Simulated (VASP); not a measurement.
Write the native input for VASP 6.6.1 that does the following.

| Property | Result |
| --- | --- |
| Task | single point |
| Functional | PBE |
| Potentials or basis | VASP PAW PBE potentials, release 64 (Fe, I) |
| Cutoff | 520 eV |
| k mesh | 6 × 6 × 3 |
| Occupations | gaussian, width 0.05 eV |
| Spin | collinear spin, antiferromagnetic start |
| Starting moments | [5.0, -5.0, 0.0, 0.0, 0.0, 0.0, 0.0, 0.0] μB |
| Dipole correction | no |
| Further INCAR settings | ALGO = Normal; EDIFF = 1e-06; NBANDS = 43 |

The structure of FeI3 lies in POSCAR:

```
FeI3
1.0
    5.5163773291      0.0000000000      5.5163773291
    0.0000000000      5.5163773291      5.5163773291
    0.0000000000      0.0000000000     11.0327546582
Fe I
2 6
Direct
    0.0000000000      0.0000000000      0.0000000000
    0.0000000000      0.0000000000      0.5000000000
    0.5000000000      0.0000000000      0.7500000000
    0.0000000000      0.0000000000      0.2500000000
    0.0000000000      0.5000000000      0.7500000000
    0.5000000000      0.0000000000      0.2500000000
    0.0000000000      0.0000000000      0.7500000000
    0.0000000000      0.5000000000      0.2500000000
```

The input as run:

INCAR

```
SYSTEM = FeI3
ALGO = Normal
EDIFF = 1E-6
ENCUT = 520
GGA = PE
ISIF = 2
ISMEAR = 0
ISPIN = 2
LASPH = .True.
LCHARG = .False.
LMAXMIX = 4
LORBIT = 11
LREAL = .False.
LWAVE = .False.
MAGMOM = 5 -5 0 0 0 0 0 0
NBANDS = 43
NELM = 150
PREC = Accurate
SIGMA = 0.05
```

KPOINTS

```
k-points
0
Gamma
  6 6 3
  0 0 0
```

Potentials or basis: VASP PAW PBE potentials, release 64 (Fe, I).

Launch:

```bash
$ cat potpaw_PBE.64/Fe/POTCAR potpaw_PBE.64/I/POTCAR > POTCAR
$ mpirun -np 1 vasp_std > vasp.out
```

It gave:

```json
{"Pressure": "0.1 GPa", "Band gap on the k mesh": "zero (filled and empty bands overlap)", "Net moment": "0.00 μB per cell", "Site moments": "Fe +3.32, -3.32; I +0.00 μB", "Valence electrons inside the program's atomic spheres": "Fe 6.63; I 4.28"}
```

Caveat: spin-orbit coupling is left out, which moves the levels of the heavy elements; semilocal functionals often make such compounds metallic where correlation or magnetic order opens a gap, which also shifts bond lengths.

Wall time 14 min on 1 thread of Intel Xeon 6975P-C (shared host), peak memory 0.96 GiB.
